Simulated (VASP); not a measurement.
# SiC (P6_3mc) in VASP: single point with r2SCAN+rVV10

Aim: the single point of SiC with r2SCAN+rVV10.

Everything below comes from runs of VASP 6.6.1. Logs are shortened: lines on timing, memory, paths and dates and some standing lists are left out, and cuts for length are marked.

**1. The cell of the first run**

It takes space group P6_3mc (No. 186, hexagonal). Conventional cell: a = 3.080 Å, b = 3.080 Å, c = 5.050 Å, α = 90.00°, β = 90.00°, γ = 120.00°. Si (site symmetry 3m) has 4 C at 1.88 to 1.90 Å within 2.5 Å. C (site symmetry 3m) has 4 Si at 1.88 to 1.90 Å within 2.5 Å.

**2. Single point, r2SCAN+rVV10**

File POSCAR:

```
SiC
1.0
    3.0800000000      0.0000000000      0.0000000000
   -1.5400000000      2.6673582000      0.0000000000
    0.0000000000      0.0000000000      5.0500000000
Si C
2 2
Direct
    0.3333333000      0.6666667000      0.0000000000
    0.6666667000      0.3333333000      0.5000000000
    0.3333333000      0.6666667000      0.3770000000
    0.6666667000      0.3333333000      0.8770000000
```

File INCAR.step1:

```
PREC     = Accurate       # precision mode
ENCUT    = 660            # plane-wave cutoff, eV
ISMEAR   = 0              # smearing method
SIGMA    = 0.1            # smearing width, eV
LREAL    = False          # projectors in reciprocal space
LASPH    = True           # aspherical terms in the spheres
NELM     = 120            # most SCF steps
NBANDS   = 16             # bands
GGA      = PE             # functional
ALGO     = Normal         # electronic algorithm
EDIFF    = 1E-5           # SCF threshold, eV
LWAVE    = True           # write WAVECAR
LCHARG   = False          # write CHGCAR
GGA_COMPAT= False
```

File INCAR.step2:

```
PREC     = Accurate       # precision mode
ENCUT    = 660            # plane-wave cutoff, eV
EDIFF    = 1E-6           # SCF threshold, eV
ISMEAR   = 0              # smearing method
SIGMA    = 0.1            # smearing width, eV
LREAL    = False          # projectors in reciprocal space
LASPH    = True           # aspherical terms in the spheres
NELM     = 120            # most SCF steps
ALGO     = Normal         # electronic algorithm
ISIF     = 2              # what is computed and relaxed
LWAVE    = False          # write WAVECAR
LCHARG   = False          # write CHGCAR
METAGGA  = R2SCAN         # meta-GGA
LMIXTAU  = True         
LUSE_VDW = True         
IVDW_NL  = 2            
BPARAM   = 11.95        
CPARAM   = 0.0093       
NBANDS   = 16             # bands
ISTART   = 1            
GGA_COMPAT= False
```

File KPOINTS:

```
regular mesh
0
Gamma
  6 6 4
```

Potentials or basis: VASP PAW PBE potentials, release 64 (Si, C).

Run with:

```
> cat potpaw_PBE.64/Si/POTCAR potpaw_PBE.64/C/POTCAR > POTCAR
> cp INCAR.step1 INCAR
> mpirun -np 1 vasp_std > vasp.out
> cp INCAR.step2 INCAR
> mpirun -np 1 vasp_std > vasp.out
```

OUTCAR:

```text
PREC = Accurate
   ENCUT = 660
   EDIFF = 1E-6
   ISMEAR = 0
   LREAL = False
   LASPH = True
   NELM = 120
   ISIF = 2
   METAGGA = R2SCAN
   IVDW_NL = 2
   BPARAM = 11.95
   ISTART = 1

 ion  position               nearest neighbor table
   1  0.333  0.667  0.000-   4 1.88   4 1.88   4 1.88   3 1.90   2 3.09   2 3.09   2 3.09   2 3.09
                             2 3.09   2 3.09
   2  0.667  0.333  0.500-   3 1.88   3 1.88   3 1.88   4 1.90   1 3.09   1 3.09   1 3.09   1 3.09
                             1 3.09   1 3.09
   3  0.333  0.667  0.377-   2 1.88   2 1.88   2 1.88   1 1.90
   4  0.667  0.333  0.877-   1 1.88   1 1.88   1 1.88   2 1.90

  LATTYP: Found a hexagonal cell.
 ALAT       =     3.0800000000
 C/A-ratio  =     1.6396103896

  Lattice vectors:

 A1 = (   3.0800000000,   0.0000000000,   0.0000000000)
 A2 = (  -1.5400000000,   2.6673582000,   0.0000000000)
 A3 = (   0.0000000000,   0.0000000000,   5.0500000000)

Analysis of symmetry for initial positions (statically):
=====================================================================
 Subroutine PRICEL returns:
 Original cell was already a primitive cell.

 Routine SETGRP: Setting up the symmetry group for a
 hexagonal supercell.

 Subroutine GETGRP returns: Found 12 space group operations
 (whereof  6 operations were pure point group operations)
 out of a pool of 24 trial point group operations.

The static configuration has the point symmetry C_3v.
 The point group associated with its full space group is C_6v.

Analysis of symmetry for dynamics (positions and initial velocities):
=====================================================================
 Subroutine PRICEL returns:
 Original cell was already a primitive cell.

 Routine SETGRP: Setting up the symmetry group for a
 hexagonal supercell.

 Subroutine GETGRP returns: Found 12 space group operations
 (whereof  6 operations were pure point group operations)
 out of a pool of 24 trial point group operations.

The dynamic configuration has the point symmetry C_3v.
 The point group associated with its full space group is C_6v.

 Subroutine INISYM returns: Found 12 space group operations
 (whereof  6 operations are pure point group operations),
 and found     1 'primitive' translations

----------------------------------------------------------------------------------------

                                     Primitive cell

  volume of cell :      41.4881

  direct lattice vectors                    reciprocal lattice vectors
     3.080000000  0.000000000  0.000000000     0.324675325  0.187451389  0.000000000
    -1.540000000  2.667358200  0.000000000     0.000000000  0.374902778  0.000000000
     0.000000000  0.000000000  5.050000000     0.000000000  0.000000000  0.198019802

  length of vectors
     3.080000000  3.079999962  5.050000000     0.374902774  0.374902778  0.198019802

  position of ions in fractional coordinates (direct lattice)
     0.333333300  0.666666700  0.000000000
     0.666666700  0.333333300  0.500000000
     0.333333300  0.666666700  0.377000000
     0.666666700  0.333333300  0.877000000

  ion indices of the primitive-cell ions
   primitive index   ion index
                 1           1
                 2           2
                 3           3
                 4           4

----------------------------------------------------------------------------------------

 KPOINTS: regular mesh

Automatic generation of k-mesh.
 Grid dimensions read from file:
 generate k-points for:    6    6    4

 Generating k-lattice:

  Cartesian coordinates                     Fractional coordinates (reciprocal lattice)
     0.054112554  0.031241898  0.000000000     0.166666667  0.000000000  0.000000000
     0.000000000  0.062483796  0.000000000     0.000000000  0.166666667  0.000000000
     0.000000000  0.000000000  0.049504950     0.000000000  0.000000000  0.250000000

  Length of vectors
     0.062483796  0.062483796  0.049504950

  Shift w.r.t. Gamma in fractional coordinates (k-lattice)
     0.000000000  0.000000000  0.000000000

 Subroutine IBZKPT returns following result:
 ===========================================

 Found     21 irreducible k-points:

 Following reciprocal coordinates:
            Coordinates               Weight
  0.000000  0.000000  0.000000      1.000000
  0.166667  0.000000  0.000000      6.000000
  0.333333  0.000000  0.000000      6.000000
  0.500000  0.000000  0.000000      3.000000
  0.166667  0.166667  0.000000      6.000000
  0.333333  0.166667  0.000000     12.000000
[... 13 lines left out ...]
  0.333333  0.166667  0.500000     12.000000
  0.333333  0.333333  0.500000      2.000000
   k-points           NKPTS =     21   k-points in BZ     NKDIM =     21   number of bands    NBANDS=     16
   number of dos      NEDOS =    301   number of ions     NIONS =      4
   total plane-waves  NPLWV =  32928
   dimension x,y,z NGX =    28 NGY =   28 NGZ =   42
   dimension x,y,z NGXF=    56 NGYF=   56 NGZF=   84
   ions per type =               2   2
   NGX,Y,Z   is equivalent  to a cutoff of  15.11, 15.11, 13.83 a.u.
   NGXF,Y,Z  is equivalent  to a cutoff of  30.23, 30.23, 27.65 a.u.
 SYSTEM =  unknown system
   PREC   = accura    normal or accurate (medium, high low for compatibility)
   ISTART =      1    job   : 0-new  1-cont  2-samecut
   ICHARG =      0    charge: 1-file 2-atom 10-const
   ISPIN  =      1    spin polarized calculation?
   LNONCOLLINEAR =      F non collinear calculations
   LSORBIT =      F    spin-orbit coupling
   LASPH  =      T    aspherical Exc in radial PAW
   ENCUT  =  660.0 eV  48.51 Ry    6.96 a.u.   6.45  6.45 10.58*2*pi/ulx,y,z
   NELM   =    120;   NELMIN=  2; NELMDL=  0     # of ELM steps
   EDIFF  = 0.1E-05   stopping-criterion for ELM
   LREAL  =      F    real-space projection
   EDIFFG = 0.1E-04   stopping-criterion for IOM
   NSW    =      0    number of steps for IOM
   IBRION =     -1    ionic relax: 0-MD 1-quasi-New 2-CG
   NFREE  =      0    steps in history (QN), initial steepest desc. (CG)
   ISIF   =      2    stress and relaxation
   ISYM   =      2    0-nonsym 1-usesym 2-fastsym
   POTIM  = 0.5000    time-step for ionic-motion
   TEBEG  =    0.0;   TEEND  =   0.0 temperature during run
   PSTRESS=    0.0 pullay stress
   NELECT =      16.0000    total number of electrons
   NUPDOWN=      -1.0000    fix difference up-down
   EMIN   =  10.00;   EMAX   =-10.00  energy-range for DOS
   EFERMI =   0.00;   METHOD = LEGACY
   ISMEAR =     0;   SIGMA  =   0.10  broadening in eV -4-tet -1-fermi 0-gaus
   EFERMI_NEDOS =   21; number of points for ismear=-14 and -15
   IALGO  =     38    algorithm
   IMIX   =      4    mixing-type and parameters
     AMIX     =   0.40;   BMIX     =  1.00
     AMIX_MAG =   1.60;   BMIX_MAG =  1.00
  volume/ion in A,a.u.               =      10.37        69.99
  Fermi-wavevector in a.u.,A,eV,Ry     =   1.191627  2.251849 19.319933  1.419975
  Thomas-Fermi vector in A             =   2.327684
   LORBIT       =      0    0 simple, 1 ext, 2 COOP (PROOUT), +10 PAW based schemes
   METAGGA = R2SCAN    functional components
   LHFCALC =     F    Hartree Fock is set to
   AEXX    =    0.0000 exact exchange contribution
   IVDW_NL    =     2    kernel type
   BPARAM     =11.9500
   IVDW    =     0    specifies the selected vdW correction
   LEPSILON=     F    determine dielectric tensor
   LRPA    =     F    only Hartree local field effects (RPA)
 non-spin polarized calculation
 Gauss-broadening in eV      SIGMA  =   0.10
  energy-cutoff  :      660.00
  volume of cell :       41.49
 maximum number of plane-waves:      1623
 NGX is ok and might be reduce to    28

 number of electron      16.0000000 magnetization

 Free energy of the ion-electron system (eV)
  ---------------------------------------------------
  ext. energy  EPLUGINS =         0.00000000
  ---------------------------------------------------
  free energy    TOTEN  =       -38.42439281 eV

  energy without entropy =      -38.42439281  energy(sigma->0) =      -38.42439281

 E-fermi :   8.5789     XC(G=0): -11.9426

 val. band max:        8.0894388864   @ k =   0.0000   0.0000   0.0000
 cond. band min:      10.7555366434   @ k =   0.3333   0.3333   0.0000
 fundamental gap:      2.6660977570
 Fermi energy:         8.5788768465

 k-point     1 :       0.0000    0.0000    0.0000
  band No.  band energies     occupation
      1      -8.2313      2.00000
      2      -4.6074      2.00000
      3      -0.8603      2.00000
      4       6.7031      2.00000
      5       6.7032      2.00000
      6       8.0356      2.00000
[... 8 lines left out ...]
     15      17.6356      0.00000
     16      20.1142      0.00000

 k-point     2 :       0.1667    0.0000    0.0000
  band No.  band energies     occupation
      1      -7.7364      2.00000
      2      -4.1974      2.00000
      3      -0.4095      2.00000
      4       4.4733      2.00000
      5       5.9889      2.00000
      6       6.4396      2.00000
[... 8 lines left out ...]
     15      18.2864      0.00000
     16      18.6547      0.00000

 k-point     3 :       0.3333    0.0000    0.0000
  band No.  band energies     occupation
      1      -6.3282      2.00000
      2      -3.2453      2.00000
      3       0.4361      2.00000
      4       1.6838      2.00000
      5       3.5232      2.00000
      6       5.0021      2.00000
[... 8 lines left out ...]
     15      19.8048      0.00000
     16      21.0782      0.00000
[... 305 lines left out ...]
 k-point    20 :       0.3333    0.1667    0.5000
  band No.  band energies     occupation
      1      -4.1251      2.00000
      2      -4.1251      2.00000
      3       0.3298      2.00000
      4       0.3298      2.00000
      5       3.8523      2.00000
      6       3.8523      2.00000
[... 8 lines left out ...]
     15      20.6252      0.00000
     16      20.6252      0.00000

 k-point    21 :       0.3333    0.3333    0.5000
  band No.  band energies     occupation
      1      -3.3840      2.00000
      2      -3.3840      2.00000
      3       0.1101      2.00000
      4       0.1101      2.00000
      5       2.2708      2.00000
      6       2.2708      2.00000
[... 8 lines left out ...]
     15      20.4311      0.00000
     16      20.4311      0.00000

------------------------ aborting loop because EDIFF is reached ----------------------------------------

  FORCE on cell =-STRESS in cart. coord.  units (eV):
  Direction    XX          YY          ZZ          XY          YZ          ZX
  --------------------------------------------------------------------------------------
  -------------------------------------------------------------------------------------
  Total       -0.4555288     -0.4555288     -0.4495720      0.0000000      0.0000000      0.0000000
  in kB      -17.5915053    -17.5915047    -17.3614681      0.0000000      0.0000000      0.0000000
  external PRESSURE =     -17.5148260 kB  Pullay stress =       0.0000000 kB

 VOLUME and BASIS-vectors are now :
 -----------------------------------------------------------------------------
  energy-cutoff  :      660.00
  volume of cell :       41.49
      direct lattice vectors                 reciprocal lattice vectors
     3.080000000  0.000000000  0.000000000     0.324675325  0.187451389  0.000000000
    -1.540000000  2.667358200  0.000000000     0.000000000  0.374902778  0.000000000
     0.000000000  0.000000000  5.050000000     0.000000000  0.000000000  0.198019802

 POSITION                                       TOTAL-FORCE (eV/Angst)
 -----------------------------------------------------------------------------------
     -0.00000      1.77824      0.00000         0.000000      0.000000      0.094386
      1.54000      0.88912      2.52500         0.000000      0.000000      0.094386
     -0.00000      1.77824      1.90385         0.000000     -0.000000     -0.094386
      1.54000      0.88912      4.42885        -0.000000      0.000000     -0.094386
 -----------------------------------------------------------------------------------
    total drift:                               -0.000043      0.000025     -0.000849

  FREE ENERGIE OF THE ION-ELECTRON SYSTEM (eV)
  ---------------------------------------------------
  free  energy   TOTEN  =       -38.4243928099 eV

  energy  without entropy=      -38.4243928099  energy(sigma->0) =      -38.42439281
```

Run time: 2.1 min. Hardware: 1 thread of Intel Xeon 8481C, shared host; peak memory 0.32 GiB.

Results:

| Property | Result |
| --- | --- |
| Free energy | -38.4244 eV |
| Pressure | -1.8 GPa |
| Largest force | 0.094 eV/Å |
| Band gap on the k mesh | 2.67 eV (least direct gap 4.45 eV) |

Forces on the atoms (eV/Å):
```
Si   0.000  0.000  0.094
Si   0.000  0.000  0.094
C    0.000  0.000 -0.094
C    0.000  0.000 -0.094
```

Levels at points of the mesh, in eV from the valence-band top:
```csv
k point,band 5,band 6,band 7,band 8,band 9,band 10,band 11,band 12
"(0.00, 0.00, 0.00)",-1.39,-0.05,0.00,0.00,5.33,6.74,7.16,7.16
"(0.50, 0.00, 0.00)",-5.58,-3.47,-3.32,-1.26,3.19,4.67,7.44,7.66
"(0.00, 0.00, 0.50)",-0.75,-0.75,-0.75,-0.75,6.45,6.45,7.86,7.86
"(0.50, 0.00, 0.50)",-2.56,-2.56,-2.40,-2.40,3.71,3.71,5.76,5.76
```

Caveat: the PAW data sets were made with another functional, which shifts forces and pressure a little. A k mesh can miss the band edges.
